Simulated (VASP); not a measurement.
# Te2Mo in VASP: single point with LDA

Aim: the single point of Te2Mo with LDA.

Everything below comes from runs of VASP 6.6.1. Logs are shortened: lines on timing, memory, paths and dates and some standing lists are left out, and cuts for length are marked.

## 1. The cell of the first run

The cell holds a slab with vacuum, 6 atoms: a = 3.560 Å, b = 3.560 Å, c = 24.811 Å, α = 90.00°, β = 90.00°, γ = 120.00°.

## 2. Single point, LDA

File INCAR:

```
SYSTEM = Te2Mo
  PREC = Accurate
  ENCUT = 500
  EDIFF = 1E-6
  ISMEAR = 0
  SIGMA = 0.1
  LREAL = .FALSE.
  LASPH = .TRUE.
  NELM = 120
  ALGO = Normal
  ISIF = 2
  LWAVE = .FALSE.
  LCHARG = .FALSE.
  NBANDS = 35
  GGA_COMPAT = .FALSE.
```

File KPOINTS:

```
regular mesh
0
G
  6 6 1
  0 0 0
```

File POSCAR:

```
Te2Mo
1.0
    3.5603917377      0.0000000000      0.0000000000
   -1.7801958688      3.0833896922      0.0000000000
    0.0000000000      0.0000000000     24.8112624000
Te Mo
4 2
Direct
    0.3333333300      0.6666666700      0.0793711400
    0.6666666700      0.3333333300      0.7763605200
    0.6666666700      0.3333333300      0.9206288600
    0.3333333300      0.6666666700      0.2236394800
    0.3333333300      0.6666666700      0.8484585100
    0.6666666700      0.3333333300      0.1515414900
```

Potentials or basis: VASP PAW LDA potentials, release 64 (Te, Mo_sv).

Run with:

```
cat potpaw_LDA.64/Te/POTCAR potpaw_LDA.64/Mo_sv/POTCAR > POTCAR
mpirun -np 1 vasp_std > vasp.out
```

OUTCAR:

```text
SYSTEM = Te2Mo
   PREC = Accurate
   ENCUT = 500
   EDIFF = 1E-6
   ISMEAR = 0
   LREAL = .FALSE.
   LASPH = .TRUE.
   NELM = 120
   ISIF = 2

 ion  position               nearest neighbor table
   1  0.333  0.667  0.079-   6 2.73   6 2.73   6 2.73   4 3.58
   2  0.667  0.333  0.776-   5 2.72   5 2.72   5 2.72   3 3.58
   3  0.667  0.333  0.921-   5 2.73   5 2.73   5 2.73   2 3.58
   4  0.333  0.667  0.224-   6 2.72   6 2.72   6 2.72   1 3.58
   5  0.333  0.667  0.848-   2 2.72   2 2.72   2 2.72   3 2.73   3 2.73   3 2.73
   6  0.667  0.333  0.152-   4 2.72   4 2.72   4 2.72   1 2.73   1 2.73   1 2.73

  LATTYP: Found a hexagonal cell.
 ALAT       =     3.5603917377
 C/A-ratio  =     6.9686889050

  Lattice vectors:

 A1 = (   3.5603917377,   0.0000000000,   0.0000000000)
 A2 = (  -1.7801958688,   3.0833896922,   0.0000000000)
 A3 = (   0.0000000000,   0.0000000000,  24.8112624000)

Analysis of symmetry for initial positions (statically):
=====================================================================
 Subroutine PRICEL returns:
 Original cell was already a primitive cell.

 Routine SETGRP: Setting up the symmetry group for a
 hexagonal supercell.

 Subroutine GETGRP returns: Found 12 space group operations
 (whereof 12 operations were pure point group operations)
 out of a pool of 24 trial point group operations.

The static configuration has the point symmetry D_3d.

Analysis of symmetry for dynamics (positions and initial velocities):
=====================================================================
 Subroutine PRICEL returns:
 Original cell was already a primitive cell.

 Routine SETGRP: Setting up the symmetry group for a
 hexagonal supercell.

 Subroutine GETGRP returns: Found 12 space group operations
 (whereof 12 operations were pure point group operations)
 out of a pool of 24 trial point group operations.

The dynamic configuration has the point symmetry D_3d.

 Subroutine INISYM returns: Found 12 space group operations
 (whereof 12 operations are pure point group operations),
 and found     1 'primitive' translations

----------------------------------------------------------------------------------------

                                     Primitive cell

  volume of cell :     272.3799

  direct lattice vectors                    reciprocal lattice vectors
[... 79 lines left out ...]
   EDIFFG = 0.1E-04   stopping-criterion for IOM
   NSW    =      0    number of steps for IOM
   IBRION =     -1    ionic relax: 0-MD 1-quasi-New 2-CG
   NFREE  =      0    steps in history (QN), initial steepest desc. (CG)
   ISIF   =      2    stress and relaxation
   ISYM   =      2    0-nonsym 1-usesym 2-fastsym
   POTIM  = 0.5000    time-step for ionic-motion
   TEBEG  =    0.0;   TEEND  =   0.0 temperature during run
   PSTRESS=    0.0 pullay stress
   NELECT =      52.0000    total number of electrons
   NUPDOWN=      -1.0000    fix difference up-down
   EMIN   =  10.00;   EMAX   =-10.00  energy-range for DOS
   EFERMI =   0.00;   METHOD = LEGACY
   ISMEAR =     0;   SIGMA  =   0.10  broadening in eV -4-tet -1-fermi 0-gaus
   EFERMI_NEDOS =   21; number of points for ismear=-14 and -15
   IALGO  =     38    algorithm
   IMIX   =      4    mixing-type and parameters
     AMIX     =   0.40;   BMIX     =  1.00
     AMIX_MAG =   1.60;   BMIX_MAG =  1.00
  volume/ion in A,a.u.               =      45.40       306.35
  Fermi-wavevector in a.u.,A,eV,Ry     =   0.942651  1.781352 12.090013  0.888591
  Thomas-Fermi vector in A             =   2.070281
   LORBIT       =      0    0 simple, 1 ext, 2 COOP (PROOUT), +10 PAW based schemes
   GGA     = CA    functional components
   LHFCALC =     F    Hartree Fock is set to
   AEXX    =    0.0000 exact exchange contribution
   IVDW    =     0    specifies the selected vdW correction
   LEPSILON=     F    determine dielectric tensor
   LRPA    =     F    only Hartree local field effects (RPA)
 non-spin polarized calculation
 Gauss-broadening in eV      SIGMA  =   0.10
  energy-cutoff  :      500.00
  volume of cell :      272.38
 maximum number of plane-waves:      7003
 NGX is ok and might be reduce to    28

 number of electron      52.0000000 magnetization

 Free energy of the ion-electron system (eV)
  ---------------------------------------------------
  ext. energy  EPLUGINS =         0.00000000
  ---------------------------------------------------
  free energy    TOTEN  =       -40.93085165 eV

  energy without entropy =      -40.93085165  energy(sigma->0) =      -40.93085165

 E-fermi :   2.5333     XC(G=0):  -6.4650

 val. band max:        1.9729057409   @ k =   0.3333   0.3333   0.0000
 cond. band min:       2.9901537373   @ k =   0.3333   0.3333   0.0000
 fundamental gap:      1.0172479964
 Fermi energy:         2.5332904271

 k-point     1 :       0.0000    0.0000    0.0000
  band No.  band energies     occupation
      1     -58.3548      2.00000
      2     -58.3548      2.00000
      3     -32.6932      2.00000
      4     -32.6932      2.00000
      5     -32.5825      2.00000
      6     -32.5825      2.00000
[... 255 lines left out ...]
     34       5.9187      0.00000
     35       6.7493      0.00000

------------------------ aborting loop because EDIFF is reached ----------------------------------------

  FORCE on cell =-STRESS in cart. coord.  units (eV):
  Direction    XX          YY          ZZ          XY          YZ          ZX
  --------------------------------------------------------------------------------------
  -------------------------------------------------------------------------------------
  Total       -4.7123233     -4.7123233     -3.0321949     -0.0000000     -0.0000000     -0.0000000
  in kB      -27.7185555    -27.7185555    -17.8358015     -0.0000000     -0.0000000     -0.0000000
  external PRESSURE =     -24.4243041 kB  Pullay stress =       0.0000000 kB

 VOLUME and BASIS-vectors are now :
 -----------------------------------------------------------------------------
  energy-cutoff  :      500.00
  volume of cell :      272.38
      direct lattice vectors                 reciprocal lattice vectors
     3.560391738  0.000000000  0.000000000     0.280867970  0.162159198  0.000000000
    -1.780195869  3.083389692  0.000000000     0.000000000  0.324318396  0.000000000
     0.000000000  0.000000000 24.811262400     0.000000000  0.000000000  0.040304277

 POSITION                                       TOTAL-FORCE (eV/Angst)
 -----------------------------------------------------------------------------------
     -0.00000      2.05559      1.96930        -0.000000      0.000000      0.250036
      1.78020      1.02780     19.26248        -0.000000     -0.000000      0.354888
      1.78020      1.02780     22.84196         0.000000     -0.000000     -0.250036
     -0.00000      2.05559      5.54878         0.000000      0.000000     -0.354888
     -0.00000      2.05559     21.05133         0.000000     -0.000000      0.007149
      1.78020      1.02780      3.75994        -0.000000      0.000000     -0.007149
 -----------------------------------------------------------------------------------
    total drift:                               -0.000000     -0.000000      0.000000

  FREE ENERGIE OF THE ION-ELECTRON SYSTEM (eV)
  ---------------------------------------------------
  free  energy   TOTEN  =       -40.9308516534 eV

  energy  without entropy=      -40.9308516533  energy(sigma->0) =      -40.93085165
```

Wall time 3.6 min (1 thread of Intel Xeon 8481C, shared host); peak memory 0.31 GiB.

What came out:

```yaml
Free_energy: -40.9309 eV
Largest_force: 0.355 eV/Å
Band_gap_on_the_k_mesh: 1.02 eV
```

Forces in eV/Å, atoms in the order of the input:
```
Te   0.000  0.000  0.250
Te   0.000  0.000  0.355
Te   0.000  0.000 -0.250
Te   0.000  0.000 -0.355
Mo   0.000  0.000  0.007
Mo   0.000  0.000 -0.007
```

Caveat: there is no dipole correction, which matters where the two faces differ; spin-orbit coupling is left out, which moves the levels of the heavy elements.
